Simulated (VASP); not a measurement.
A run of VASP 6.6.1 is set up as follows.

Contents of POSCAR:

```
BAs
1.0
    0.0000000000      2.3885000000      2.3885000000
    2.3885000000      0.0000000000      2.3885000000
    2.3885000000      2.3885000000      0.0000000000
B As
1 1
Direct
    0.0000000000      0.0000000000      0.0000000000
    0.2709336404      0.2290663596      0.2709336404
```

The input INCAR.step1:

```
SYSTEM = BAs
PREC = Accurate
ENCUT = 550
ISMEAR = 0
SIGMA = 0.01
LREAL = .False.
LASPH = .True.
NELM = 120
NBANDS = 11
GGA = PE
ALGO = Normal
EDIFF = 1E-5
LWAVE = .True.
LCHARG = .False.
GGA_COMPAT = .False.
```

File INCAR.step2:

```
SYSTEM = BAs
PREC = Accurate
ENCUT = 550
EDIFF = 1E-6
ISMEAR = 0
SIGMA = 0.01
LREAL = .False.
LASPH = .True.
NELM = 120
ALGO = Normal
ISIF = 2
LWAVE = .False.
LCHARG = .True.
METAGGA = R2SCAN
LMIXTAU = .True.
LELF = .True.
LVHAR = .True.
NBANDS = 11
ISTART = 1
GGA_COMPAT = .False.
```

KPOINTS

```
Automatic mesh
0
Gamma
  6 6 6
  0 0 0
```

Potentials or basis: VASP PAW PBE potentials, release 64 (B, As).

Launch:

```sh
$ cat potpaw_PBE.64/B/POTCAR potpaw_PBE.64/As/POTCAR > POTCAR
$ cp INCAR.step1 INCAR
$ mpirun -np 1 vasp_std > vasp.out
$ cp INCAR.step2 INCAR
$ mpirun -np 1 vasp_std > vasp.out
```

Task: What does it give for the band gap on the k mesh?

Result: 0.57 eV, indirect (least direct gap 2.13 eV).

Task: Predict the largest force.

Result: 1.711 eV/Å.

Task: Predict the pressure.

Result: 1.6 GPa.

Forces on the atoms (eV/Å):
```
B    0.000  1.711  0.000
As   0.000 -1.711  0.000
```

Caveat: the PAW data sets were made with another functional, which shifts forces and pressure a little. r2SCAN opens gaps a little over a GGA but as a rule still falls short of measured ones.

Run time: the r2SCAN single point behind this (2 atoms in its input) needed 71 s of wall time on one MPI rank of Intel Xeon 8259CL. The host was shared, so the time is rough.
